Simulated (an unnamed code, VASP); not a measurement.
## Sn in VASP and in the unnamed code

Contents of INCAR:

```
SYSTEM = Sn
ALGO     = Normal         ! electronic algorithm
EDIFF    = 1E-6           ! SCF threshold, eV
EDIFFG   = -0.05          ! ionic threshold
ENCUT    = 600            ! plane-wave cutoff, eV
GGA      = PE             ! functional
IBRION   = 2              ! ionic algorithm
ISIF     = 3              ! what is computed and relaxed
ISMEAR   = 0              ! smearing method
LASPH    = .True.         ! aspherical terms in the spheres
LCHARG   = .False.        ! write CHGCAR
LREAL    = .False.        ! projectors in reciprocal space
LWAVE    = .False.        ! write WAVECAR
NELM     = 60             ! most SCF steps
NSW      = 80             ! ionic steps
PREC     = Accurate       ! precision mode
SIGMA    = 0.1            ! smearing width, eV
```

The input KPOINTS:

```
k-points
0
Gamma
  6 6 8
  0 0 0
```

File POSCAR:

```
Sn
1.0
    4.1587154108      0.0000000000      0.0000000000
   -2.0793577054      3.6015531929      0.0000000000
    0.0000000000      0.0000000000      2.5719197868
Sn
3
Direct
    0.0000000000      0.0000000000      0.0000000000
    0.3333333333      0.6666666667      0.5000000000
    0.6666666667      0.3333333333      0.5000000000
```

Input for the unnamed code:

```yaml
crystal:
  lattice:
    - [4.1587154108, 0.0, 0.0]
    - [-2.0793577054, 3.6015531929, 0.0]
    - [0.0, 0.0, 2.5719197868]
  atoms:
    - { symbol: Sn, position: [0.0, 0.0, 0.0] }
    - { symbol: Sn, position: [0.3333333333, 0.6666666667, 0.5] }
    - { symbol: Sn, position: [0.6666666667, 0.3333333333, 0.5] }
basis:
  ecutwfc: 420
kpoints:
  mp_grid: { grid: [6, 6, 8] }
hamiltonian:
  xc: pbe
scf:
  occupations: { method: gaussian, width: 0.1 }
output:
  forces: true
  stress: true
  eigenvalues: true
relax:
  adjacent_minimum: "off"
  f_tol: 0.05
  max_steps: 60
  cell: { stress_tol: 0.5 }
```

Alike in both runs: task relaxation of cell and atoms; functional PBE; k mesh 6 × 6 × 8; occupations gaussian, width 0.1 eV; no spin polarisation.

|  | VASP | unnamed code |
| --- | --- | --- |
| version | VASP 6.6.1 | unnamed code |
| potentials or method | VASP PAW PBE potentials, release 64 (Sn_d), cutoff 600 eV | scalar-relativistic, plane waves, PAW |
| valence electrons in the cell | 42 | 42 |

The unnamed code gave:

- gap on the k mesh at the Fermi level, each at its own relaxed structure (eV): none
- relaxed volume (Å³/atom): 27.76
- relaxed length of the cell vector where the two differ most in proportion (Å): 5.456

Estimate VASP's values.

gap on the k mesh at the Fermi level, each at its own relaxed structure (eV): none; relaxed volume (Å³/atom): 27.63; relaxed length of the cell vector where the two differ most in proportion (Å): 5.446.

A gap of «none» marks a metal or a gap that the smearing closes.

Noted on VASP's run: the volume moved by over 15 %.

Run times:

- unnamed code: 28 s of wall time on 1 thread of an Intel Xeon Platinum 8375C (Ice Lake), started by `dft run input.yaml --threads 1 --pin off --max-ram 2560MiB --backend cpu --events-out ev --progress --plain --runs-dir out`.

Each run was timed once on a host shared with other jobs, which can slow it. The unnamed code's time covers its whole relaxation, of 11 steps. The unnamed code was a development build.
